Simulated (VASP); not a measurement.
## WSe2: relaxation of cell and atoms with PBEsol

WSe2, a slab with vacuum:

```
CELL_PARAMETERS angstrom
3.29056 0.00000 0.00000
-1.64528 2.84971 0.00000
0.00000 0.00000 30.72193
ATOMIC_POSITIONS crystal
W 0.00000 0.00000 0.29295
Se 0.33333 0.66667 0.34903
Se 0.66667 0.33333 0.23687
```

```json
{"Program": "VASP 6.6.1", "Task": "relaxation of cell and atoms", "Functional": "PBEsol", "Potentials or basis": "VASP PAW PBE potentials, release 64 (W_sv, Se)", "Cutoff": "500 eV", "k mesh": "12 × 12 × 1", "Occupations": "fermi-dirac, width 0.02 eV", "Spin": "no spin polarisation", "Dipole correction": "yes", "Further INCAR settings": "ALGO = Normal; EDIFF = 1e-07; NELMDL = -8; IBRION = 2; EDIFFG = -0.005; NSW = 80; ISIF = 3"}
```

```yaml
Relaxed_cell: a = 3.225 Å, b = 3.225 Å, c = 30.722 Å, α = 90.00°, β = 90.00°, γ = 120.00°
Space_group_after_relaxing_to_0.1_Å: P-3m1 (No. 164)
Energy_gained_by_relaxing: 10.7 meV/atom
Ionic_steps: 8
Band_gap_on_the_k_mesh: zero (bands 13 and 14 overlap by 0.34 eV)
```

The path:
```tsv
step	energy change (eV)	largest force (eV/Å)	pressure (GPa)	volume (Å³)
1	0.0000	0.3292	-0.85	288.08
2	-0.0041	0.6256	1.01	272.41
3	-0.0285	0.1559	0.06	279.75
4	-0.0305	0.1036	0.04	278.67
5	-0.0320	0.0000	0.01	276.58
6	-0.0320	0.0062	0.01	276.70
7	-0.0320	0.0088	-0.02	276.93
8	-0.0320	0.0005	0.00	276.79
```

Final structure:
```cif
data_structure
_symmetry_space_group_name_H-M 'P 1'
_symmetry_Int_Tables_number 1
_cell_length_a 3.2254
_cell_length_b 3.2254
_cell_length_c 30.7219
_cell_angle_alpha 90.000
_cell_angle_beta 90.000
_cell_angle_gamma 120.000
_cell_volume 276.79
loop_
_atom_site_label
_atom_site_type_symbol
_atom_site_fract_x
_atom_site_fract_y
_atom_site_fract_z
_atom_site_occupancy
W1 W 0.00000 0.00000 0.29295 1
Se1 Se 0.33333 0.66667 0.34936 1
Se2 Se 0.66667 0.33333 0.23654 1
```

Levels at points of the mesh, in eV from the Fermi level:
| k point | band 9 | band 10 | band 11 | band 12 | band 13 | band 14 | band 15 | band 16 | band 17 |
| --- | --- | --- | --- | --- | --- | --- | --- | --- | --- |
| (0.00, 0.00, 0.00) | -3.24 | -3.24 | -1.51 | -0.61 | -0.61 | 0.49 | 0.49 | 3.59 | 3.59 |
| (0.50, 0.00, 0.00) | -5.04 | -3.64 | -3.10 | -2.46 | -1.31 | 1.76 | 1.97 | 3.62 | 3.67 |

Run time: 5.4 min on 1 thread of Intel(R) Xeon(R) 6975P-C (Granite Rapids) (shared host), peak memory 0.43 GiB.

Caveat: the relaxation moved the vacuum too, so the length across it says nothing of the material; the PAW data sets were made with another functional, which shifts forces and pressure a little; spin-orbit coupling is left out, which moves the levels of the heavy elements.
